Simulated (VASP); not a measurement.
## In3Se: single point with PBE+D3(BJ)

Crystal: In3Se.

```
CELL_PARAMETERS angstrom
4.69814 0.00000 0.00000
0.00000 4.69814 0.00000
0.00000 0.00000 4.42377
ATOMIC_POSITIONS crystal
In 0.00000 0.50000 0.50000
In 0.50000 0.00000 0.50000
In 0.50000 0.50000 0.00000
Se 0.00000 0.00000 0.00000
```

```
Program             : VASP 6.6.1
Task                : single point
Functional          : PBE
Dispersion          : D3(BJ)
Potentials or basis : VASP PAW PBE potentials, release 64 (In_d, Se)
Cutoff              : 520 eV
k mesh              : 10 × 10 × 10
Occupations         : gaussian, width 0.15 eV
Spin                : no spin polarisation
```

The pressure is 2.9 GPa and the band gap on the k mesh is zero (an odd number of electrons rules out a gap without spin polarisation). The dispersion energy per atom is -0.362 eV.

Stress tensor (GPa, compression positive):
```
2.81 0.00 0.00
0.00 2.81 0.00
0.00 0.00 3.00
```

Levels at points of the mesh, in eV from the Fermi level:
| k point | band 18 | band 19 | band 20 | band 21 | band 22 | band 23 | band 24 | band 25 | band 26 | band 27 |
| --- | --- | --- | --- | --- | --- | --- | --- | --- | --- | --- |
| (0.00, 0.00, 0.00) | -3.92 | -3.92 | -3.48 | -2.35 | -1.59 | 1.12 | 1.12 | 1.39 | 4.55 | 4.55 |
| (0.50, 0.00, 0.00) | -5.05 | -3.00 | -2.63 | -1.55 | -0.62 | -0.57 | 0.13 | 1.41 | 4.16 | 4.34 |
| (0.50, 0.50, 0.00) | -6.57 | -6.29 | -2.09 | -0.64 | -0.18 | -0.18 | 2.09 | 2.09 | 2.35 | 2.35 |
| (0.00, 0.00, 0.50) | -5.14 | -2.80 | -2.80 | -1.45 | -1.25 | -0.27 | -0.27 | 1.01 | 3.86 | 3.86 |
| (0.50, 0.00, 0.50) | -6.34 | -6.04 | -2.28 | -1.16 | -0.75 | -0.60 | 1.43 | 1.62 | 1.65 | 1.90 |
| (0.50, 0.50, 0.50) | -4.79 | -4.79 | -4.39 | -4.39 | -4.39 | -3.66 | 3.16 | 3.16 | 3.95 | 8.35 |

Run time: 5.2 min on 1 thread of Intel(R) Xeon(R) Platinum 8375C CPU @ 2.90GHz (Ice Lake), with other jobs on the host, peak memory 0.44 GiB.

Caveat: spin-orbit coupling is left out, which moves the levels of the heavy elements.
